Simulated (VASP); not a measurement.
Ge: single point with PBEsol

Ge:

```
CELL_PARAMETERS angstrom
0.00000 2.88611 2.80892
2.88611 0.00000 2.80892
2.88611 2.88611 0.00000
ATOMIC_POSITIONS crystal
Ge 0.00000 0.00000 0.00000
Ge 0.25000 0.25000 0.25000
```

This cell differs from its parent crystal: strained cell.

```
Program             : VASP 6.6.1
Task                : single point
Functional          : PBEsol
Potentials or basis : VASP PAW PBE potentials, release 64 (Ge_d)
Cutoff              : 500 eV
k mesh              : 10 × 10 × 10
Occupations         : gaussian, width 0.1 eV
Spin                : no spin polarisation
```

- Pressure: -2.0 GPa
- Band gap on the k mesh: 0.08 eV (least direct gap 0.20 eV)

Stress tensor (GPa, compression positive):
```
-2.56  0.00  0.00
 0.00 -2.56  0.00
 0.00  0.00 -0.78
```

Levels at points of the mesh, in eV from the valence-band top:
| k point | band 12 | band 13 | band 14 | band 15 | band 16 | band 17 |
| --- | --- | --- | --- | --- | --- | --- |
| (0.00, 0.00, 0.00) | -0.24 | 0.00 | 0.00 | 0.20 | 2.50 | 2.63 |
| (0.50, 0.00, 0.00) | -7.41 | -1.41 | -1.18 | 0.08 | 3.68 | 3.85 |
| (0.50, 0.50, 0.00) | -8.63 | -3.03 | -3.03 | 0.64 | 0.64 | 9.30 |
| (0.50, 0.00, 0.50) | -8.75 | -2.84 | -2.84 | 0.84 | 0.84 | 9.24 |

It took 85 s on 1 thread of Intel(R) Xeon(R) Processor (Emerald Rapids) (shared host), peak memory 0.21 GiB.

Caveat: the cell differs from its parent crystal (strained cell); the PAW data sets were made with another functional, which shifts forces and pressure a little. A k mesh can miss the band edges.
